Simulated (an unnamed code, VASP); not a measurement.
SiC2 in VASP and in the unnamed code

```
CELL_PARAMETERS angstrom
2.08437 0.00000 0.00000
-1.04218 1.80511 0.00000
0.00000 0.00000 21.70052
ATOMIC_POSITIONS crystal
Si 0.66667 0.33333 0.83333
Si 0.66667 0.33333 0.16667
C 0.33333 0.66667 0.83333
C 0.33333 0.66667 0.16667
C 0.33333 0.66667 0.50000
C 0.66667 0.33333 0.50000
```

Alike in both runs: task relaxation of cell and atoms; functional PBE; k mesh 12 × 12 × 1; occupations gaussian, width 0.1 eV; no spin polarisation.

```csv
,VASP,unnamed code
version,VASP 6.6.1,unnamed code
potentials or method,"VASP PAW PBE potentials, release 64 (Si, C), cutoff 600 eV","scalar-relativistic, plane waves, PAW"
valence electrons in the cell,24,24
```

|  | VASP | unnamed code | unnamed code less VASP |
| --- | --- | --- | --- |
| gap on the k mesh at the Fermi level, each at its own relaxed structure (eV) | 0.18 | 0.20 | +0.020 |
| relaxed volume (Å³/atom) | 16.68 | 16.79 | +0.107 |
| relaxed cell length with the largest relative difference (Å) | 2.918 | 2.936 | +0.0180 |

Noted on VASP's run: the volume moved by over 15 %.

Time and hardware:

|  | VASP | unnamed code |
| --- | --- | --- |
| wall time | not given | 235 s |
| run on | 1 core | 1 thread |
| processor | Intel Xeon Platinum 8259CL (Skylake/Cascade Lake) | Intel Xeon at 2.5 GHz (Skylake/Cascade Lake) |
| launch command | `mpirun -np 1 vasp_std > vasp.out` | `dft run input.yaml --threads 1 --pin off --max-ram 2560MiB --backend cpu --events-out ev --progress --plain --runs-dir out` |

Each time is that of a single run on a host shared with other jobs, which can slow it. The unnamed code's time covers its whole relaxation, of 22 steps. The unnamed code was a development build.
